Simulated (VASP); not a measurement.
# TiC (Fmmm) in VASP: further runs

TiC is run at these levels: r2SCAN; tasks: single point.

All numbers are computed with VASP 6.6.1; they aren't measurements. Logs are shortened: lines on timing, memory, paths and dates and some standing lists are left out, and cuts for length are marked.

## (1) The cell of the first run

Symmetry: Fmmm, No. 69, orthorhombic system. Conventional cell: a = 4.241 Å, b = 4.328 Å, c = 4.415 Å, α = 90.00°, β = 90.00°, γ = 90.00°. Within 2.8 Å of Ti (site symmetry mmm) lie 6 C at 2.12 to 2.21 Å. C (site symmetry mmm) has 6 Ti at 2.12 to 2.21 Å within 2.8 Å.

## (2) Single point, r2SCAN (strain -0.0200 x Voigt [1, -1, 0, 0, 0, 0])

POSCAR

```
TiC
1.0
    0.0000000000      2.2072800000      2.1640000000
    2.1207200000      0.0000000000      2.1640000000
    2.1207200000      2.2072800000      0.0000000000
Ti C
1 1
Direct
    0.0000000000      0.0000000000      0.0000000000
    0.5000000000      0.5000000000      0.5000000000
```

INCAR.step1

```
PREC     = Accurate       # precision mode
ENCUT    = 520            # plane-wave cutoff, eV
ISMEAR   = 0              # smearing method
SIGMA    = 0.15           # smearing width, eV
LREAL    = F              # projectors in reciprocal space
LASPH    = T              # aspherical terms in the spheres
NELM     = 100            # most SCF steps
NBANDS   = 15             # bands
GGA      = PE             # functional
ALGO     = Normal         # electronic algorithm
EDIFF    = 1E-4           # SCF threshold, eV
LWAVE    = T              # write WAVECAR
LCHARG   = F              # write CHGCAR
```

INCAR.step2

```
PREC     = Accurate       # precision mode
ENCUT    = 520            # plane-wave cutoff, eV
EDIFF    = 1E-6           # SCF threshold, eV
ISMEAR   = 0              # smearing method
SIGMA    = 0.15           # smearing width, eV
LREAL    = F              # projectors in reciprocal space
LASPH    = T              # aspherical terms in the spheres
NELM     = 100            # most SCF steps
ALGO     = Normal         # electronic algorithm
ISIF     = 2              # what is computed and relaxed
LWAVE    = F              # write WAVECAR
LCHARG   = F              # write CHGCAR
METAGGA  = R2SCAN         # meta-GGA
LMIXTAU  = T            
NBANDS   = 15             # bands
ISTART   = 1
```

KPOINTS

```
Automatic mesh
0
Gamma
  18 18 18
```

Potentials or basis: VASP PAW PBE potentials, release 64 (Ti_sv, C).

On the command line:

```
> cat potpaw_PBE.64/Ti_sv/POTCAR potpaw_PBE.64/C/POTCAR > POTCAR
> cp INCAR.step1 INCAR
> mpirun -np 1 vasp_std > vasp.out
> cp INCAR.step2 INCAR
> mpirun -np 1 vasp_std > vasp.out
```

OUTCAR:

```text
PREC = Accurate
   ENCUT = 520
   EDIFF = 1E-6
   ISMEAR = 0
   LREAL = F
   LASPH = T
   NELM = 100
   ISIF = 2
   METAGGA = R2SCAN
   ISTART = 1

 ion  position               nearest neighbor table
   1  0.000  0.000  0.000-   2 2.12   2 2.12   2 2.16   2 2.16   2 2.21   2 2.21
   2  0.500  0.500  0.500-   1 2.12   1 2.12   1 2.16   1 2.16   1 2.21   1 2.21

  LATTYP: Found a face centered orthorhombic cell.
 ALAT       =     4.2414400000
 B/A-ratio  =     1.0204081633
 C/A-ratio  =     1.0408163265

  Lattice vectors:

 A1 = (   0.0000000000,   2.2072800000,  -2.1640000000)
 A2 = (   2.1207200000,   2.2072800000,   0.0000000000)
 A3 = (   2.1207200000,   0.0000000000,  -2.1640000000)

Analysis of symmetry for initial positions (statically):
=====================================================================
 Subroutine PRICEL returns:
 Original cell was already a primitive cell.

 Routine SETGRP: Setting up the symmetry group for a
 face centered orthorhombic supercell.

 Subroutine GETGRP returns: Found  8 space group operations
 (whereof  8 operations were pure point group operations)
 out of a pool of  8 trial point group operations.

The static configuration has the point symmetry D_2h.

Analysis of symmetry for dynamics (positions and initial velocities):
=====================================================================
 Subroutine PRICEL returns:
 Original cell was already a primitive cell.

 Routine SETGRP: Setting up the symmetry group for a
 face centered orthorhombic supercell.

 Subroutine GETGRP returns: Found  8 space group operations
 (whereof  8 operations were pure point group operations)
 out of a pool of  8 trial point group operations.

The dynamic configuration has the point symmetry D_2h.

 Subroutine INISYM returns: Found  8 space group operations
 (whereof  8 operations are pure point group operations),
 and found     1 'primitive' translations

----------------------------------------------------------------------------------------

                                     Primitive cell

  volume of cell :      20.2595

  direct lattice vectors                    reciprocal lattice vectors
     0.000000000  2.207280000  2.164000000    -0.235768984  0.226523142  0.231053604
     2.120720000  0.000000000  2.164000000     0.235768984 -0.226523142  0.231053604
     2.120720000  2.207280000  0.000000000     0.235768984  0.226523142 -0.231053604

  length of vectors
     3.091113230  3.029909127  3.060970159     0.400356736  0.400356736  0.400356736

  position of ions in fractional coordinates (direct lattice)
     0.000000000  0.000000000  0.000000000
[... 91 lines left out ...]
   EMIN   =  10.00;   EMAX   =-10.00  energy-range for DOS
   EFERMI =   0.00;   METHOD = LEGACY
   ISMEAR =     0;   SIGMA  =   0.15  broadening in eV -4-tet -1-fermi 0-gaus
   EFERMI_NEDOS =   21; number of points for ismear=-14 and -15
   IALGO  =     38    algorithm
   IMIX   =      4    mixing-type and parameters
     AMIX     =   0.40;   BMIX     =  1.00
     AMIX_MAG =   1.60;   BMIX_MAG =  1.00
  volume/ion in A,a.u.               =      10.13        68.36
  Fermi-wavevector in a.u.,A,eV,Ry     =   1.513232  2.859594 31.155583  2.289871
  Thomas-Fermi vector in A             =   2.623050
   LORBIT       =      0    0 simple, 1 ext, 2 COOP (PROOUT), +10 PAW based schemes
   METAGGA = R2SCAN    functional components
   LHFCALC =     F    Hartree Fock is set to
   AEXX    =    0.0000 exact exchange contribution
   IVDW    =     0    specifies the selected vdW correction
   LEPSILON=     F    determine dielectric tensor
   LRPA    =     F    only Hartree local field effects (RPA)
 non-spin polarized calculation
 Gauss-broadening in eV      SIGMA  =   0.15
  energy-cutoff  :      520.00
  volume of cell :       20.26
 maximum number of plane-waves:       558
   NGX = 11   NGY = 11   NGZ = 11

 number of electron      16.0000000 magnetization

 Free energy of the ion-electron system (eV)
  ---------------------------------------------------
  ext. energy  EPLUGINS =         0.00000000
  ---------------------------------------------------
  free energy    TOTEN  =       -24.84967791 eV

  energy without entropy =      -24.84671913  energy(sigma->0) =      -24.84819852

 E-fermi :   9.5322     XC(G=0): -13.6025

 val. band max:        9.5313752324   @ k =  -0.0556   0.3889   0.3333
 cond. band min:       9.5362459074   @ k =   0.1111   0.0556  -0.0000
 fundamental gap:      0.0048706751
 Fermi energy:         9.5322357166

 k-point     1 :       0.0000    0.0000    0.0000
  band No.  band energies     occupation
      1     -49.4418      2.00000
      2     -24.4444      2.00000
      3     -24.4163      2.00000
      4     -24.3970      2.00000
      5      -3.6984      2.00000
      6      10.2310      0.00000
      7      10.3936      0.00000
      8      10.5527      0.00000
      9      11.1075      0.00000
     10      11.1154      0.00000
     11      11.1895      0.00000
     12      11.2721      0.00000
     13      11.3600      0.00000
     14      20.7899      0.00000
[... 401 lines left out ...]
      2     -24.6714      2.00000
      3     -24.4676      2.00000
      4     -24.4264      2.00000
      5      -2.3952      2.00000
      6       6.7188      2.00000
      7       7.5656      2.00000
      8       7.8713      2.00000
      9      11.2436      0.00000
     10      11.6229      0.00000
     11      12.6484      0.00000
     12      14.8855      0.00000
     13      15.9890      0.00000
     14      21.5287      0.00000
     15      24.5472      0.00000

 [... further k-points ...]

------------------------ aborting loop because EDIFF is reached ----------------------------------------

  FORCE on cell =-STRESS in cart. coord.  units (eV):
  Direction    XX          YY          ZZ          XY          YZ          ZX
  --------------------------------------------------------------------------------------
  -------------------------------------------------------------------------------------
  Total        1.2738666     -0.7926933      0.1279774      0.0000000      0.0000000     -0.0000000
  in kB      100.7410636    -62.6884839     10.1208223      0.0000000      0.0000000     -0.0000000
  external PRESSURE =      16.0578007 kB  Pullay stress =       0.0000000 kB

 VOLUME and BASIS-vectors are now :
 -----------------------------------------------------------------------------
  energy-cutoff  :      520.00
  volume of cell :       20.26
      direct lattice vectors                 reciprocal lattice vectors
     0.000000000  2.207280000  2.164000000    -0.235768984  0.226523142  0.231053604
     2.120720000  0.000000000  2.164000000     0.235768984 -0.226523142  0.231053604
     2.120720000  2.207280000  0.000000000     0.235768984  0.226523142 -0.231053604

 POSITION                                       TOTAL-FORCE (eV/Angst)
 -----------------------------------------------------------------------------------
      0.00000      0.00000      0.00000         0.000000     -0.000000     -0.000000
      2.12072      2.20728      2.16400         0.000000      0.000000      0.000000
 -----------------------------------------------------------------------------------
    total drift:                                0.000000     -0.000000     -0.000000

  FREE ENERGIE OF THE ION-ELECTRON SYSTEM (eV)
  ---------------------------------------------------
  free  energy   TOTEN  =       -24.8496779072 eV

  energy  without entropy=      -24.8467191282  energy(sigma->0) =      -24.84819852
```

Wall time 10 min (1 thread of Intel Xeon 6975P-C (Granite Rapids), shared host); peak memory 0.37 GiB.

Results:

| Item | Value |
| --- | --- |
| Free energy | -24.8497 eV |
| Pressure | 1.6 GPa |
| Band gap on the k mesh | zero (bands 8 and 9 overlap by 1.66 eV) |

Stress tensor (GPa, compression positive):
```
10.07  0.00  0.00
 0.00 -6.27  0.00
 0.00  0.00  1.01
```

Levels at points of the mesh, in eV from the Fermi level:
| k point | band 4 | band 5 | band 6 | band 7 | band 8 | band 9 | band 10 | band 11 | band 12 | band 13 |
| --- | --- | --- | --- | --- | --- | --- | --- | --- | --- | --- |
| (0.00, 0.00, 0.00) | -33.93 | -13.23 | 0.70 | 0.86 | 1.02 | 1.58 | 1.58 | 1.66 | 1.74 | 1.83 |
| (0.50, 0.00, 0.00) | -33.97 | -9.70 | -6.11 | -3.18 | -3.14 | 3.08 | 3.22 | 4.40 | 8.27 | 8.67 |
| (0.50, 0.50, 0.00) | -34.13 | -10.96 | -3.70 | -1.52 | -0.15 | -0.13 | 2.72 | 3.65 | 3.90 | 5.99 |
| (0.50, 0.00, 0.50) | -34.10 | -11.01 | -3.91 | -1.51 | 0.00 | 0.02 | 2.72 | 3.70 | 3.82 | 5.80 |
| (0.00, 0.50, 0.50) | -34.15 | -10.93 | -3.47 | -1.56 | -0.31 | -0.31 | 2.75 | 3.72 | 3.86 | 6.17 |

Caveat: the cell differs from its parent crystal (strain -0.0200 x Voigt [1, -1, 0, 0, 0, 0]); the stress differs along the axes, from -6 to 10 GPa; the PAW data sets were made with another functional, which shifts forces and pressure a little.

(Continued in part 2 of 2.)

The gap in the log of VASP goes by the Fermi energy; the results here count the filled bands.